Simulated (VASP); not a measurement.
A run of VASP 6.6.1 is set up as follows.

File INCAR:

```
SYSTEM = CuI
  PREC = Accurate
  ENCUT = 600
  EDIFF = 1E-6
  ISMEAR = -1
  SIGMA = 0.05
  LREAL = .False.
  LASPH = .True.
  NELM = 120
  ALGO = Normal
  ISIF = 2
  LWAVE = .False.
  LCHARG = .True.
  GGA = PE
  LELF = .True.
  LVHAR = .True.
  NBANDS = 16
  GGA_COMPAT = .False.
```

File KPOINTS:

```
regular mesh
0
Gamma
  6 6 6
  0 0 0
```

POSCAR

```
CuI
1.0
    0.0000000000      3.0618150000      3.0315000000
    3.0618150000      0.0000000000      3.0315000000
    3.0618150000      3.0618150000      0.0000000000
Cu I
1 1
Direct
    0.2500000000      0.2500000000      0.2500000000
    0.0000000000      0.0000000000      0.0000000000
```

Potentials or basis: VASP PAW PBE potentials, release 64 (Cu, I).

Command:

```console
$ cat potpaw_PBE.64/Cu/POTCAR potpaw_PBE.64/I/POTCAR > POTCAR
$ mpirun -np 1 vasp_std > vasp.out
```

Q: Estimate the pressure.

A: -0.4 GPa.

Q: What does it give for the band gap on the k mesh?

A: 1.08 eV.

Stress tensor (GPa, compression positive):
```
-0.49  0.00  0.00
 0.00 -0.49  0.00
 0.00  0.00 -0.31
```

Caveat: spin-orbit coupling is left out, which moves the levels of the heavy elements. Expect the measured gap to be larger: semilocal functionals such as PBE lack the derivative discontinuity.

Time and hardware: the PBE single point behind this (2 atoms in its input) took 40 s of wall time on one MPI rank of Intel Xeon Platinum 8375C (Ice Lake). The host was shared with other jobs.
